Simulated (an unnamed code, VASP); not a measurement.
## One calculation of Nb2SnTe3, two programs

```
CELL_PARAMETERS angstrom
4.43825 0.00000 0.00000
0.00000 4.43825 0.00000
0.00000 0.00000 7.58155
ATOMIC_POSITIONS crystal
Nb 0.50000 0.50000 0.76339
Nb 0.00000 0.00000 0.23314
Sn 0.00000 0.00000 0.62491
Te 0.50000 0.00000 0.99746
Te 0.00000 0.50000 0.99746
Te 0.50000 0.50000 0.38363
```

Change from the starting cell: species swapped into the Zr2As3S type (P4mm, No. 99).

Alike in both runs: task relaxation of cell and atoms; functional PBE; k mesh 8 × 8 × 6; occupations gaussian, width 0.1 eV; no spin polarisation.

|  | VASP | unnamed code |
| --- | --- | --- |
| version | VASP 6.6.1 | unnamed code |
| potentials or method | VASP PAW PBE potentials, release 64 (Nb_sv, Sn_d, Te) | scalar-relativistic, plane waves, PAW |
| plane-wave cutoff (eV) | 600 | 420 |
| valence electrons in the cell | 58 | 88 |

The unnamed code gave:

```
gap on the k mesh at the Fermi level, each at its own relaxed structure (eV)  : none
relaxed volume (Å³/atom)                                                      : 25.01
relaxed length of the cell vector where the two differ most in proportion (Å) : 7.571
```

**Question.** Which values does VASP return?

**Answer.** gap on the k mesh at the Fermi level, each at its own relaxed structure (eV): none; relaxed volume (Å³/atom): 24.98; relaxed length of the cell vector where the two differ most in proportion (Å): 7.568.

A gap of «none» marks a metal or a gap that the smearing closes. VASP's potentials hold 58 valence electrons a cell and the unnamed code's 88, so a difference there can come from the potentials and not from the codes.

Neither program's run includes spin-orbit coupling.

Cost of the runs:

- unnamed code: 5.2 min of wall time on 1 thread of an Arm Neoverse V1, started by `dft run input.yaml --threads 1 --pin off --max-ram 2560MiB --backend cpu --events-out ev --progress --plain --runs-dir out`.

Each time is that of a single run on a shared host, so it is rough. The unnamed code's time covers its whole relaxation, of 5 steps. The unnamed code was a development build.
